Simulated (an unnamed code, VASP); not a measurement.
TiCo3 in VASP and in the unnamed code

```
Ti Co
1.0
     3.65911    0.07543   -0.00529
     0.07543    3.64565   -0.00241
    -0.00529   -0.00241    3.59967
Ti Co
1 3
Direct
  0.00760 0.97624 0.98078
  0.02986 0.49171 0.50333
  0.49017 0.02683 0.55252
  0.48901 0.56010 0.04953
```

Change from the starting cell: kmesh displaced: [1, 1, 1] Gamma-centred.

Alike in both runs: task single point; functional PBEsol; k mesh 1 × 1 × 1; occupations gaussian, width 0.1 eV; collinear spin.

|  | VASP | unnamed code |
| --- | --- | --- |
| version | VASP 6.6.1 | unnamed code |
| potentials or method | VASP PAW PBE potentials, release 64 (Ti_sv, Co), cutoff 520 eV | scalar-relativistic, plane waves, PAW |
| valence electrons in the cell | 39 | 63 |

VASP gave:

- gap on the k mesh at the Fermi level (eV): 0.09
- least direct gap on the mesh (eV): 0.09
- pressure (GPa): -11.9
- traceless stress, the component that is largest in VASP (GPa): -12.91
- rms of the force components (eV/Å): 1.456
- net moment per atom (μB): 0.87
- size of the moment on the site where the two differ most (μB): 1.05

**Question.** What did the unnamed code give for the same quantities?

**Answer.** gap on the k mesh at the Fermi level (eV): 0.10; least direct gap on the mesh (eV): 0.10; pressure (GPa): -11.8; traceless stress, the component that is largest in VASP (GPa): -12.62; rms of the force components (eV/Å): 1.502; net moment per atom (μB): 0.85; size of the moment on the site where the two differ most (μB): 0.99.

VASP's potentials were made for PBE, not for PBEsol. Site moments also hang on the region over which each program counts them. Atom by atom the forces differ by 0.048 eV/Å (rms over components). VASP's potentials hold 39 valence electrons a cell and the unnamed code's 63, so a difference there can come from the potentials and not from the codes. The unnamed code's warnings: seeded moment not kept, stability check not made.

The k mesh is coarse, so the values compare programs but aren't converged.

How long it took:

|  | VASP | unnamed code |
| --- | --- | --- |
| wall time | not given | 6.2 s |
| run on | 1 core | 1 thread |
| processor | Intel Xeon 8259CL | Intel Xeon Platinum 8259CL (Skylake/Cascade Lake) |
| launch command | `mpirun -np 1 vasp_gam > vasp.out` | `dft run input.yaml --threads 1 --pin off --max-ram 2560MiB --backend cpu --events-out ev --progress --plain --runs-dir out` |

Each run was timed once on a host shared with other jobs, which can slow it. A run may also have computed things that aren't shown. The unnamed code was a development build. These times show the scale of the cost.
